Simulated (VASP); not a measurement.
# Si2N (P4_2/mnm) in VASP: relaxation of cell and atoms with PBE

Aim: the relaxation of cell and atoms of Si2N with PBE.

Program: VASP 6.6.1. These are calculated values, not measurements. Logs are shortened: lines on timing, memory, paths and dates and some standing lists are left out, and cuts for length are marked.

## Step 1: The cell of the first run

It takes space group P4_2/mnm (No. 136, tetragonal). Conventional cell: a = 5.236 Å, b = 5.236 Å, c = 2.990 Å, α = 90.00°, β = 90.00°, γ = 90.00°. Si (site symmetry m2m) has 3 N at 2.07 to 2.28 Å within 2.7 Å. Within 2.7 Å of N (site symmetry mmm) lie 6 Si at 2.07 to 2.28 Å.

The cell was generated, and may not be a known phase.

## Step 2: Relaxation of cell and atoms, PBE

Contents of INCAR:

```
  PREC = Accurate
  ENCUT = 600
  EDIFF = 1E-7
  ISMEAR = 0
  SIGMA = 0.2
  LREAL = False
  LASPH = True
  NELM = 120
  ALGO = Normal
  ISIF = 3
  LWAVE = False
  LCHARG = False
  GGA = PE
  IBRION = 2
  NSW = 36
  EDIFFG = -0.08
  GGA_COMPAT = False
  NELMIN = 4
```

Contents of KPOINTS:

```
Automatic mesh
0
Gamma
  3 3 5
```

Contents of POSCAR:

```
Si2N
1.0
    5.2362647500      0.0000000000      0.0000000000
    0.0000000000      5.2362647500      0.0000000000
    0.0000000000      0.0000000000      2.9904078800
Si N
4 2
Direct
    0.3075639900      0.3075639900      0.0000000000
    0.6924360100      0.6924360100      0.0000000000
    0.1924360100      0.8075639900      0.5000000000
    0.8075639900      0.1924360100      0.5000000000
    0.0000000000      0.0000000000      0.0000000000
    0.5000000000      0.5000000000      0.5000000000
```

Potentials or basis: VASP PAW PBE potentials, release 64 (Si, N).

Command:

```console
> cat potpaw_PBE.64/Si/POTCAR potpaw_PBE.64/N/POTCAR > POTCAR
> mpirun -np 1 vasp_std > vasp.out
```

OUTCAR:

```text
PREC = Accurate
   ENCUT = 600
   EDIFF = 1E-7
   ISMEAR = 0
   LREAL = False
   LASPH = True
   NELM = 120
   ISIF = 3
   GGA = PE
   IBRION = 2
   NSW = 36
   EDIFFG = -0.08
   NELMIN = 4

 ion  position               nearest neighbor table
   1  0.308  0.308  0.000-   6 2.07   6 2.07   5 2.28   2 2.85   4 3.07   3 3.07   4 3.07   3 3.07
                             3 3.07   3 3.07   4 3.07   4 3.07
   2  0.692  0.692  0.000-   6 2.07   6 2.07   5 2.28   1 2.85   4 3.07   3 3.07   4 3.07   3 3.07
                             4 3.07   4 3.07   3 3.07   3 3.07
   3  0.192  0.808  0.500-   5 2.07   5 2.07   6 2.28   4 2.85   1 3.07   1 3.07   2 3.07   2 3.07
                             1 3.07   1 3.07   2 3.07   2 3.07
   4  0.808  0.192  0.500-   5 2.07   5 2.07   6 2.28   3 2.85   1 3.07   1 3.07   2 3.07   2 3.07
                             2 3.07   2 3.07   1 3.07   1 3.07
   5  0.000  0.000  0.000-   3 2.07   4 2.07   3 2.07   4 2.07   1 2.28   2 2.28
   6  0.500  0.500  0.500-   1 2.07   2 2.07   1 2.07   2 2.07   3 2.28   4 2.28

  LATTYP: Found a simple tetragonal cell.
 ALAT       =     5.2362647500
 C/A-ratio  =     0.5710956231

  Lattice vectors:

 A1 = (   5.2362647500,   0.0000000000,   0.0000000000)
 A2 = (   0.0000000000,   5.2362647500,   0.0000000000)
 A3 = (   0.0000000000,   0.0000000000,   2.9904078800)

Analysis of symmetry for initial positions (statically):
=====================================================================
 Subroutine PRICEL returns:
 Original cell was already a primitive cell.

 Routine SETGRP: Setting up the symmetry group for a
 simple tetragonal supercell.

 Subroutine GETGRP returns: Found 16 space group operations
 (whereof  8 operations were pure point group operations)
 out of a pool of 16 trial point group operations.

The static configuration has the point symmetry D_2h.
 The point group associated with its full space group is D_4h.

Analysis of symmetry for dynamics (positions and initial velocities):
=====================================================================
 Subroutine PRICEL returns:
 Original cell was already a primitive cell.

 Routine SETGRP: Setting up the symmetry group for a
 simple tetragonal supercell.

 Subroutine GETGRP returns: Found 16 space group operations
 (whereof  8 operations were pure point group operations)
 out of a pool of 16 trial point group operations.

The dynamic configuration has the point symmetry D_2h.
 The point group associated with its full space group is D_4h.

 Subroutine INISYM returns: Found 16 space group operations
 (whereof  8 operations are pure point group operations),
 and found     1 'primitive' translations

----------------------------------------------------------------------------------------

                                     Primitive cell

  volume of cell :      81.9924

  direct lattice vectors                    reciprocal lattice vectors
     5.236264750  0.000000000  0.000000000     0.190975829  0.000000000  0.000000000
     0.000000000  5.236264750  0.000000000     0.000000000  0.190975829  0.000000000
     0.000000000  0.000000000  2.990407880     0.000000000  0.000000000  0.334402543

  length of vectors
     5.236264750  5.236264750  2.990407880     0.190975829  0.190975829  0.334402543

  position of ions in fractional coordinates (direct lattice)
     0.307563990  0.307563990  0.000000000
     0.692436010  0.692436010  0.000000000
     0.192436010  0.807563990  0.500000000
     0.807563990  0.192436010  0.500000000
     0.000000000  0.000000000  0.000000000
     0.500000000  0.500000000  0.500000000

  ion indices of the primitive-cell ions
   primitive index   ion index
                 1           1
                 2           2
                 3           3
                 4           4
                 5           5
                 6           6

----------------------------------------------------------------------------------------

 KPOINTS: Automatic mesh

Automatic generation of k-mesh.
 Grid dimensions read from file:
 generate k-points for:    3    3    5

 Generating k-lattice:

  Cartesian coordinates                     Fractional coordinates (reciprocal lattice)
     0.063658610  0.000000000  0.000000000     0.333333333  0.000000000  0.000000000
     0.000000000  0.063658610  0.000000000     0.000000000  0.333333333  0.000000000
     0.000000000  0.000000000  0.066880509     0.000000000  0.000000000  0.200000000

  Length of vectors
     0.063658610  0.063658610  0.066880509

  Shift w.r.t. Gamma in fractional coordinates (k-lattice)
     0.000000000  0.000000000  0.000000000

 Subroutine IBZKPT returns following result:
 ===========================================

 Found      9 irreducible k-points:

 Following reciprocal coordinates:
            Coordinates               Weight
  0.000000  0.000000  0.000000      1.000000
  0.333333  0.000000  0.000000      4.000000
  0.333333  0.333333  0.000000      4.000000
  0.000000  0.000000  0.200000      2.000000
  0.333333  0.000000  0.200000      8.000000
  0.333333  0.333333  0.200000      8.000000
  0.000000  0.000000  0.400000      2.000000
  0.333333  0.000000  0.400000      8.000000
  0.333333  0.333333  0.400000      8.000000
   k-points           NKPTS =      9   k-points in BZ     NKDIM =      9   number of bands    NBANDS=     17
   number of dos      NEDOS =    301   number of ions     NIONS =      6
   total plane-waves  NPLWV =  42336
   dimension x,y,z NGX =    42 NGY =   42 NGZ =   24
   dimension x,y,z NGXF=    84 NGYF=   84 NGZF=   48
   ions per type =               4   2
   NGX,Y,Z   is equivalent  to a cutoff of  13.33, 13.33, 13.34 a.u.
   NGXF,Y,Z  is equivalent  to a cutoff of  26.67, 26.67, 26.68 a.u.
 SYSTEM =  unknown system
   PREC   = accura    normal or accurate (medium, high low for compatibility)
   ISTART =      0    job   : 0-new  1-cont  2-samecut
   ICHARG =      2    charge: 1-file 2-atom 10-const
   ISPIN  =      1    spin polarized calculation?
   LNONCOLLINEAR =      F non collinear calculations
   LSORBIT =      F    spin-orbit coupling
   LASPH  =      T    aspherical Exc in radial PAW
   ENCUT  =  600.0 eV  44.10 Ry    6.64 a.u.  10.46 10.46  5.97*2*pi/ulx,y,z
   NELM   =    120;   NELMIN=  4; NELMDL= -5     # of ELM steps
   EDIFF  = 0.1E-06   stopping-criterion for ELM
   LREAL  =      F    real-space projection
   EDIFFG = -.8E-01   stopping-criterion for IOM
   NSW    =     36    number of steps for IOM
   IBRION =      2    ionic relax: 0-MD 1-quasi-New 2-CG
   NFREE  =      1    steps in history (QN), initial steepest desc. (CG)
   ISIF   =      3    stress and relaxation
   ISYM   =      2    0-nonsym 1-usesym 2-fastsym
   POTIM  = 0.5000    time-step for ionic-motion
   TEBEG  =    0.0;   TEEND  =   0.0 temperature during run
   PSTRESS=    0.0 pullay stress
   NELECT =      26.0000    total number of electrons
   NUPDOWN=      -1.0000    fix difference up-down
   EMIN   =  10.00;   EMAX   =-10.00  energy-range for DOS
   EFERMI =   0.00;   METHOD = LEGACY
   ISMEAR =     0;   SIGMA  =   0.20  broadening in eV -4-tet -1-fermi 0-gaus
   EFERMI_NEDOS =   21; number of points for ismear=-14 and -15
   IALGO  =     38    algorithm
   IMIX   =      4    mixing-type and parameters
     AMIX     =   0.40;   BMIX     =  1.00
     AMIX_MAG =   1.60;   BMIX_MAG =  1.00
  volume/ion in A,a.u.               =      13.67        92.22
  Fermi-wavevector in a.u.,A,eV,Ry     =   1.116370  2.109633 16.956689  1.246281
  Thomas-Fermi vector in A             =   2.252983
   LORBIT       =      0    0 simple, 1 ext, 2 COOP (PROOUT), +10 PAW based schemes
   GGA     = PE    functional components
   LHFCALC =     F    Hartree Fock is set to
   AEXX    =    0.0000 exact exchange contribution
   IVDW    =     0    specifies the selected vdW correction
   LEPSILON=     F    determine dielectric tensor
   LRPA    =     F    only Hartree local field effects (RPA)
 conjugate gradient relaxation of ions
 non-spin polarized calculation
 Gauss-broadening in eV      SIGMA  =   0.20
  energy-cutoff  :      600.00
  volume of cell :       81.99
 maximum number of plane-waves:      2760
 NGX is ok and might be reduce to    42

--------------------------------------- Ionic step        1  -------------------------------------------

 number of electron      26.0000004 magnetization

 Free energy of the ion-electron system (eV)
  ---------------------------------------------------
  ext. energy  EPLUGINS =         0.00000000
  ---------------------------------------------------
  free energy    TOTEN  =       -32.57289523 eV

  energy without entropy =      -32.51926691  energy(sigma->0) =      -32.54608107

------------------------ aborting loop because EDIFF is reached ----------------------------------------

  FORCE on cell =-STRESS in cart. coord.  units (eV):
  Direction    XX          YY          ZZ          XY          YZ          ZX
  --------------------------------------------------------------------------------------
  -------------------------------------------------------------------------------------
  Total        0.4165428      0.4165428     -8.9751501      0.0000000      0.0000000      0.0000000
  in kB        8.1394796      8.1394796   -175.3794400      0.0000000      0.0000000      0.0000000
  external PRESSURE =     -53.0334936 kB  Pullay stress =       0.0000000 kB
[... 463 lines left out ...]
      1     -12.2661      2.00000
      2     -12.2562      2.00000
      3      -5.9158      2.00000
      4      -5.9144      2.00000
      5      -4.3077      2.00000
      6      -4.3017      2.00000
[... 9 lines left out ...]
     16       5.1737      0.00000
     17       5.5928      0.00000

[... ionic steps 4 to 29 ...]

--------------------------------------- Ionic step       30  -------------------------------------------

 number of electron      26.0000005 magnetization

------------------------ aborting loop because EDIFF is reached ----------------------------------------

  FORCE on cell =-STRESS in cart. coord.  units (eV):
  Direction    XX          YY          ZZ          XY          YZ          ZX
  --------------------------------------------------------------------------------------
  -------------------------------------------------------------------------------------
  Total        0.3538322      0.3538322     -0.5371249     -0.0000000      0.0000000      0.0000000
  in kB        5.1304153      5.1304153     -7.7880795     -0.0000000      0.0000000      0.0000000
  external PRESSURE =       0.8242503 kB  Pullay stress =       0.0000000 kB
[... 65 lines left out ...]
  energy  without entropy=      -34.6943144494  energy(sigma->0) =      -34.71851255

--------------------------------------- Ionic step       32  -------------------------------------------

 number of electron      26.0000004 magnetization

 Free energy of the ion-electron system (eV)
  ---------------------------------------------------
  ext. energy  EPLUGINS =         0.00000000
  ---------------------------------------------------
  free energy    TOTEN  =       -34.74309669 eV

  energy without entropy =      -34.69240617  energy(sigma->0) =      -34.71775143

 E-fermi :   5.1030     XC(G=0):  -9.0729

 val. band max:        5.0819550658   @ k =   0.3333   0.3333   0.2000
 cond. band min:       5.2465265770   @ k =   0.0000   0.0000   0.4000
 fundamental gap:      0.1645715113
 Fermi energy:         5.1029903705

 k-point     1 :       0.0000    0.0000    0.0000
  band No.  band energies     occupation
      1     -14.0707      2.00000
      2     -13.9562      2.00000
      3      -6.3148      2.00000
      4      -6.3148      2.00000
      5      -2.0734      2.00000
      6      -1.6354      2.00000
[... 202 lines left out ...]
  FREE ENERGIE OF THE ION-ELECTRON SYSTEM (eV)
  ---------------------------------------------------
  free  energy   TOTEN  =       -34.7430966874 eV

  energy  without entropy=      -34.6924061724  energy(sigma->0) =      -34.71775143

 reached required accuracy - stopping structural energy minimisation
```

Wall time 4.5 min (1 thread of Intel Xeon (Emerald Rapids), shared host); peak memory 0.2 GiB.

What came out:

| Item | Value |
| --- | --- |
| Free energy | -34.7431 eV |
| Relaxed volume | 18.39 Å³/atom |
| Relaxed cell | a = 6.599 Å, b = 6.599 Å, c = 2.534 Å, α = 90.00°, β = 90.00°, γ = 90.00° |
| Space group after relaxing (to 0.1 Å) | P4_2/mnm (No. 136) |
| Pressure after relaxing | 0.4 GPa |
| Largest force after relaxing | 0.056 eV/Å |
| Band gap on the k mesh | zero (bands 13 and 14 overlap by 1.19 eV) |

Forces in eV/Å, atoms in the order of the input:
```
Si  -0.039 -0.039  0.000
Si   0.039  0.039  0.000
Si   0.039 -0.039  0.000
Si  -0.039  0.039  0.000
N    0.000  0.000  0.000
N    0.000  0.000  0.000
```

Final structure:
```xyz
6
Lattice="6.5987 0.0000 0.0000 0.0000 6.5987 0.0000 0.0000 0.0000 2.5338" Properties=species:S:1:pos:R:3 pbc="T T T"
Si    2.3385    2.3385    0.0000
Si    4.2601    4.2601    0.0000
Si    0.9608    5.6379    1.2669
Si    5.6379    0.9608    1.2669
N     0.0000    0.0000    0.0000
N     3.2993    3.2993    1.2669
```

Levels at points of the mesh, in eV from the Fermi level:
```csv
k point,band 10,band 11,band 12,band 13,band 14,band 15,band 16,band 17
"(0.00, 0.00, 0.00)",-3.64,-3.28,-2.68,-2.68,0.79,1.44,1.44,1.85
```

Caveat: the k points lie up to 0.50 Å⁻¹ apart in the final cell, too coarse for converged energies and pressures of a metal; the volume moved by over 15 % at a fixed basis, so the end points are rough; the relaxation stopped at a loose force limit of 0.08 eV/Å, so its end isn't a converged minimum.

The gap in the log of VASP goes by the Fermi energy; the results here count the filled bands.